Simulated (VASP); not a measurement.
Input of a VASP 6.6.1 run:

Contents of POSCAR:

```
GaP
1.0
    0.0000000000      2.7252500000      2.7116237500
    2.7252500000      0.0000000000      2.7116237500
    2.7252500000      2.7252500000      0.0000000000
Ga P
1 1
Direct
    0.0000000000      0.0000000000      0.0000000000
    0.7500000000      0.7500000000      0.7500000000
```

File INCAR.step1:

```
PREC     = Accurate       # precision mode
ENCUT    = 550            # plane-wave cutoff, eV
ISMEAR   = 0              # smearing method
SIGMA    = 0.01           # smearing width, eV
LREAL    = False          # projectors in reciprocal space
LASPH    = True           # aspherical terms in the spheres
NELM     = 120            # most SCF steps
NBANDS   = 16             # bands
GGA      = PE             # functional
ALGO     = Normal         # electronic algorithm
EDIFF    = 1E-5           # SCF threshold, eV
LWAVE    = True           # write WAVECAR
LCHARG   = False          # write CHGCAR
GGA_COMPAT= False
```

File INCAR.step2:

```
PREC     = Accurate       # precision mode
ENCUT    = 550            # plane-wave cutoff, eV
EDIFF    = 1E-6           # SCF threshold, eV
ISMEAR   = 0              # smearing method
SIGMA    = 0.01           # smearing width, eV
LREAL    = False          # projectors in reciprocal space
LASPH    = True           # aspherical terms in the spheres
NELM     = 120            # most SCF steps
ALGO     = Normal         # electronic algorithm
ISIF     = 2              # what is computed and relaxed
LWAVE    = False          # write WAVECAR
LCHARG   = False          # write CHGCAR
METAGGA  = R2SCAN         # meta-GGA
LMIXTAU  = True         
NBANDS   = 16             # bands
ISTART   = 1            
GGA_COMPAT= False
```

KPOINTS

```
regular mesh
0
Gamma
  8 8 8
```

Potentials or basis: VASP PAW PBE potentials, release 64 (Ga_d, P).

Run with:

```console
$ cat potpaw_PBE.64/Ga_d/POTCAR potpaw_PBE.64/P/POTCAR > POTCAR
$ cp INCAR.step1 INCAR
$ mpirun -np 1 vasp_std > vasp.out
$ cp INCAR.step2 INCAR
$ mpirun -np 1 vasp_std > vasp.out
```

Problem. Predict the pressure.

Solution. 0.4 GPa.

Problem. Predict the band gap on the k mesh.

Solution. 1.84 eV (least direct gap 2.37 eV).

Stress tensor (GPa, compression positive):
```
0.29 0.00 0.00
0.00 0.29 0.00
0.00 0.00 0.69
```

Caveat: the cell differs from its parent crystal (z stretched by -0.5 %, x and y held); the PAW data sets were made with another functional, which shifts forces and pressure a little. A k mesh can miss the band edges.

Time and hardware: the r2SCAN single point behind this (2 atoms in its input) needed 3.2 min of wall time on one MPI rank of Intel Xeon 8481C. The host was shared, so the time is rough.
